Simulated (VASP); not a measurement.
The system is MoS2, a slab with vacuum.

```xyz
3
Lattice="3.1202 0.0000 0.0000 -1.5601 2.7022 0.0000 0.0000 0.0000 30.5725" Properties=species:S:1:pos:R:3 pbc="T T T"
Mo    0.0000    1.8014    9.0000
S     1.5601    0.9007   10.5732
S     1.5601    0.9007    7.4268
```

This cell differs from its parent crystal: strain -2.0%.

Base run:

| Quantity | Value |
| --- | --- |
| Program | VASP 6.6.1 |
| Functional | r2SCAN |
| Potentials or basis | VASP PAW PBE potentials, release 64 (Mo_sv, S) |
| Cutoff | 520 eV |
| k mesh | 12 × 12 × 1 |
| Occupations | gaussian, width 0.01 eV |
| Spin | no spin polarisation |

Its results: band gap on the k mesh 2.02 eV, direct; largest force 0.007 eV/Å.

Problem. The run is repeated on the same cell with these changes: functional from r2SCAN to PBE; occupations from gaussian, width 0.01 eV to fermi-dirac, width 0.02 eV. What comes out?

Solution. Band gap on the k mesh 1.89 eV, indirect (least direct gap 1.90 eV); largest force 0.207 eV/Å.

Caveats: the PAW data sets were made with another functional, which shifts forces and pressure a little (some runs).

A k mesh can miss the band edges.

Wall time of the runs with 3 atoms in the input: PBE single point, 2 min; r2SCAN single point, 9 min. They ran on one MPI rank of Intel Xeon Platinum 8488C (Sapphire Rapids). Launch command: `mpirun -np 1 vasp_std > vasp.out`. The times give a sense of scale, and aren't a controlled comparison. The hosts were shared with other jobs.
